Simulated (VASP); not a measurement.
# ZnSb2C (P3m1) in VASP: notebook, part 2 of 2

VASP 6.6.1. Earlier steps stand in the parts before.

### 3 Single point, HSE06

POSCAR reads:

```
ZnSb2C
1.0
    3.8930571189      0.0000000000      0.0000000000
   -1.9465285594      3.3714863633      0.0000000000
    0.0000000000      0.0000000000      6.6959902964
Zn C Sb
1 1 2
Direct
    0.3333333333      0.6666666667      0.0095565450
    0.6666666667      0.3333333333      0.5078208581
    0.3333333333      0.6666666667      0.3981606298
    0.6666666667      0.3333333333      0.8344619671
```

INCAR.step1 reads:

```
PREC = Accurate
ENCUT = 520
EDIFF = 1E-5
ISMEAR = -1
SIGMA = 0.02
LREAL = F
LASPH = T
NELM = 100
ALGO = Normal
ISIF = 2
LWAVE = T
LCHARG = F
NBANDS = 21
GGA = PE
```

INCAR.step2 reads:

```
PREC = Accurate
ENCUT = 520
EDIFF = 1E-6
ISMEAR = -1
SIGMA = 0.02
LREAL = F
LASPH = T
NELM = 100
ALGO = Normal
ISIF = 2
LWAVE = F
LCHARG = F
GGA = PE
LHFCALC = T
HFSCREEN = 0.2079
PRECFOCK = Normal
NBANDS = 21
ISTART = 1
```

KPOINTS reads:

```
regular mesh
0
Gamma
  6 6 2
```

Potentials or basis: VASP PAW PBE potentials, release 64 (Zn, C, Sb).

Command:

```
cat potpaw_PBE.64/Zn/POTCAR potpaw_PBE.64/C/POTCAR potpaw_PBE.64/Sb/POTCAR > POTCAR
cp INCAR.step1 INCAR
mpirun -np 1 vasp_std > vasp.out
cp INCAR.step2 INCAR
mpirun -np 1 vasp_std > vasp.out
```

OUTCAR:

```text
PREC = Accurate
   ENCUT = 520
   EDIFF = 1E-6
   ISMEAR = -1
   LREAL = F
   LASPH = T
   NELM = 100
   ISIF = 2
   GGA = PE
   LHFCALC = T
   HFSCREEN = 0.2079
   PRECFOCK = Normal
   ISTART = 1

 ion  position               nearest neighbor table
   1  0.333  0.667  0.010-   4 2.54   4 2.54   4 2.54   3 2.60
   2  0.667  0.333  0.508-   4 2.19   3 2.36   3 2.36   3 2.36
   3  0.333  0.667  0.398-   2 2.36   2 2.36   2 2.36   1 2.60   4 3.69   4 3.69   4 3.69
   4  0.667  0.333  0.834-   2 2.19   1 2.54   1 2.54   1 2.54   3 3.69   3 3.69   3 3.69

  LATTYP: Found a hexagonal cell.
 ALAT       =     3.8930571189
 C/A-ratio  =     1.7199825463

  Lattice vectors:

 A1 = (   3.8930571189,   0.0000000000,   0.0000000000)
 A2 = (  -1.9465285594,   3.3714863633,   0.0000000000)
 A3 = (   0.0000000000,   0.0000000000,   6.6959902964)

Analysis of symmetry for initial positions (statically):
=====================================================================
 Subroutine PRICEL returns:
 Original cell was already a primitive cell.

 Routine SETGRP: Setting up the symmetry group for a
 hexagonal supercell.

 Subroutine GETGRP returns: Found  6 space group operations
 (whereof  6 operations were pure point group operations)
 out of a pool of 24 trial point group operations.

The static configuration has the point symmetry C_3v.

Analysis of symmetry for dynamics (positions and initial velocities):
=====================================================================
 Subroutine PRICEL returns:
 Original cell was already a primitive cell.

 Routine SETGRP: Setting up the symmetry group for a
 hexagonal supercell.

 Subroutine GETGRP returns: Found  6 space group operations
 (whereof  6 operations were pure point group operations)
 out of a pool of 24 trial point group operations.

The dynamic configuration has the point symmetry C_3v.

 Subroutine INISYM returns: Found  6 space group operations
 (whereof  6 operations are pure point group operations),
 and found     1 'primitive' translations

----------------------------------------------------------------------------------------

                                     Primitive cell

  volume of cell :      87.8875

  direct lattice vectors                    reciprocal lattice vectors
     3.893057119  0.000000000  0.000000000     0.256867539  0.148302543  0.000000000
    -1.946528559  3.371486363  0.000000000     0.000000000  0.296605085  0.000000000
     0.000000000  0.000000000  6.695990296     0.000000000  0.000000000  0.149343108

  length of vectors
     3.893057119  3.893057119  6.695990296     0.296605085  0.296605085  0.149343108

  position of ions in fractional coordinates (direct lattice)
     0.333333333  0.666666667  0.009556545
     0.666666667  0.333333333  0.507820858
     0.333333333  0.666666667  0.398160630
     0.666666667  0.333333333  0.834461967

  ion indices of the primitive-cell ions
   primitive index   ion index
[... 37 lines left out ...]
  0.166667  0.166667  0.000000      6.000000
  0.333333  0.166667  0.000000     12.000000
  0.333333  0.333333  0.000000      2.000000
  0.000000  0.000000  0.500000      1.000000
  0.166667  0.000000  0.500000      6.000000
  0.333333 -0.000000  0.500000      6.000000
  0.500000  0.000000  0.500000      3.000000
  0.166667  0.166667  0.500000      6.000000
  0.333333  0.166667  0.500000     12.000000
  0.333333  0.333333  0.500000      2.000000
   k-points           NKPTS =     14   k-points in BZ     NKDIM =     72   number of bands    NBANDS=     21
   number of dos      NEDOS =    301   number of ions     NIONS =      4
   total plane-waves  NPLWV =  45000
   dimension x,y,z NGX =    30 NGY =   30 NGZ =   50
   dimension x,y,z NGXF=    60 NGYF=   60 NGZF=  100
   ions per type =               1   1   2
   NGX,Y,Z   is equivalent  to a cutoff of  12.81, 12.81, 12.41 a.u.
   NGXF,Y,Z  is equivalent  to a cutoff of  25.62, 25.62, 24.83 a.u.
 SYSTEM =  unknown system
   PREC   = accura    normal or accurate (medium, high low for compatibility)
   ISTART =      1    job   : 0-new  1-cont  2-samecut
   ICHARG =      0    charge: 1-file 2-atom 10-const
   ISPIN  =      1    spin polarized calculation?
   LNONCOLLINEAR =      F non collinear calculations
   LSORBIT =      F    spin-orbit coupling
   LASPH  =      T    aspherical Exc in radial PAW
   ENCUT  =  520.0 eV  38.22 Ry    6.18 a.u.   7.24  7.24 12.45*2*pi/ulx,y,z
   NELM   =    100;   NELMIN=  2; NELMDL=  0     # of ELM steps
   EDIFF  = 0.1E-05   stopping-criterion for ELM
   LREAL  =      F    real-space projection
   EDIFFG = 0.1E-04   stopping-criterion for IOM
   NSW    =      0    number of steps for IOM
   IBRION =     -1    ionic relax: 0-MD 1-quasi-New 2-CG
   NFREE  =      0    steps in history (QN), initial steepest desc. (CG)
   ISIF   =      2    stress and relaxation
   ISYM   =      3    0-nonsym 1-usesym 2-fastsym
   POTIM  = 0.5000    time-step for ionic-motion
   TEBEG  =    0.0;   TEEND  =   0.0 temperature during run
   PSTRESS=    0.0 pullay stress
   NELECT =      26.0000    total number of electrons
   NUPDOWN=      -1.0000    fix difference up-down
   EMIN   =  10.00;   EMAX   =-10.00  energy-range for DOS
   EFERMI =   0.00;   METHOD = LEGACY
   ISMEAR =    -1;   SIGMA  =   0.02  broadening in eV -4-tet -1-fermi 0-gaus
   EFERMI_NEDOS =   21; number of points for ismear=-14 and -15
   IALGO  =     38    algorithm
   IMIX   =      1    mixing-type and parameters
     AMIX     =   0.40;   BMIX     =  1.00
     AMIX_MAG =   1.60;   BMIX_MAG =  1.00
  volume/ion in A,a.u.               =      21.97       148.27
  Fermi-wavevector in a.u.,A,eV,Ry     =   1.090830  2.061369 16.189700  1.189909
  Thomas-Fermi vector in A             =   2.227062
   LORBIT       =      0    0 simple, 1 ext, 2 COOP (PROOUT), +10 PAW based schemes
   GGA     = PE    functional components
   LHFCALC =     T    Hartree Fock is set to
   PRECFOCK=normal    Normal, Fast or Accurate (Low or Medium for compatibility)
   ENCUT4O =  -1.0   cutoff for four orbital integrals eV
   NKREDX  =     1    reduce k-point grid by
   NKREDY  =     1    reduce k-point grid by
   NKREDZ  =     1    reduce k-point grid by
   AEXX    =    0.2500 exact exchange contribution
   HFSCREEN=    0.2079 screening length (either q_TF or 0.3 A-1)
   HFSCREENC=   0.2079 screening length for correlation (either q_TF or 0.3 A-1)
   ENCUTFOCK=  -1.0 apply spherical cutoff to Coloumb kernel
   IVDW    =     0    specifies the selected vdW correction
   LEPSILON=     F    determine dielectric tensor
   LRPA    =     F    only Hartree local field effects (RPA)
 non-spin polarized calculation
  energy-cutoff  :      520.00
  volume of cell :       87.89
 maximum number of plane-waves:      2379
 NGX is ok and might be reduce to    30
  NGX = 24; NGY = 24; NGZ = 40

 number of electron      26.0000011 magnetization

 Free energy of the ion-electron system (eV)
  ---------------------------------------------------
  ext. energy  EPLUGINS =         0.00000000
  ---------------------------------------------------
  free energy    TOTEN  =       -18.58647764 eV

  energy without entropy =      -18.58147856  energy(sigma->0) =      -18.58397810

 E-fermi :   5.6572     XC(G=0):  -8.1091

 val. band max:        5.6294393772   @ k =   0.3333  -0.0000   0.0000
 cond. band min:       5.6604544866   @ k =   0.3333  -0.0000   0.5000
 fundamental gap:      0.0310151094
 Fermi energy:         5.6572302332

 k-point     1 :       0.0000    0.0000    0.0000
  band No.  band energies     occupation
      1      -9.8666      2.00000
      2      -6.1457      2.00000
      3      -4.0579      2.00000
      4      -4.0579      2.00000
      5      -3.9599      2.00000
      6      -3.8982      2.00000
[... 325 lines left out ...]
     20      13.2803      0.00000
     21      14.5947      0.00000

------------------------ aborting loop because EDIFF is reached ----------------------------------------

  FORCE on cell =-STRESS in cart. coord.  units (eV):
  Direction    XX          YY          ZZ          XY          YZ          ZX
  --------------------------------------------------------------------------------------
  -------------------------------------------------------------------------------------
  Total       -0.7989404     -0.7989404     -0.4734839     -0.0000000      0.0000000      0.0000000
  in kB      -14.5645803    -14.5645803     -8.6315502     -0.0000000      0.0000000      0.0000000
  external PRESSURE =     -12.5869036 kB  Pullay stress =       0.0000000 kB

 VOLUME and BASIS-vectors are now :
 -----------------------------------------------------------------------------
  energy-cutoff  :      520.00
  volume of cell :       87.89
      direct lattice vectors                 reciprocal lattice vectors
     3.893057119  0.000000000  0.000000000     0.256867539  0.148302543  0.000000000
    -1.946528559  3.371486363  0.000000000     0.000000000  0.296605085  0.000000000
     0.000000000  0.000000000  6.695990296     0.000000000  0.000000000  0.149343108

 POSITION                                       TOTAL-FORCE (eV/Angst)
 -----------------------------------------------------------------------------------
     -0.00000      2.24766      0.06399         0.000000     -0.000000      0.049594
      1.94653      1.12383      3.40036        -0.000000      0.000000     -0.030784
     -0.00000      2.24766      2.66608         0.000000     -0.000000      0.232719
      1.94653      1.12383      5.58755         0.000000     -0.000000     -0.251529
 -----------------------------------------------------------------------------------
    total drift:                               -0.000001      0.000001      0.000640

  FREE ENERGIE OF THE ION-ELECTRON SYSTEM (eV)
  ---------------------------------------------------
  free  energy   TOTEN  =       -18.5864776445 eV

  energy  without entropy=      -18.5814785621  energy(sigma->0) =      -18.58397810
```

Run time: 45 min. Hardware: 1 thread of Intel Xeon Platinum 8559C (Emerald Rapids), shared host; peak memory 0.35 GiB.

What came out:

```
Free energy            : -18.5865 eV
Pressure               : -1.3 GPa
Largest force          : 0.252 eV/Å
Band gap on the k mesh : zero (bands 13 and 14 overlap by 1.99 eV)
```

Forces in eV/Å, atoms in the order of the input:
```
Zn   0.000  0.000  0.050
C    0.000  0.000 -0.031
Sb   0.000  0.000  0.233
Sb   0.000  0.000 -0.252
```

Caveat: the k points lie up to 0.47 Å⁻¹ apart, too coarse for converged energies and pressures of a metal; the PAW data sets were made with another functional, which shifts forces and pressure a little; spin-orbit coupling is left out, which moves the levels of the heavy elements.

The gap in the log of VASP goes by the Fermi energy; the results here count the filled bands.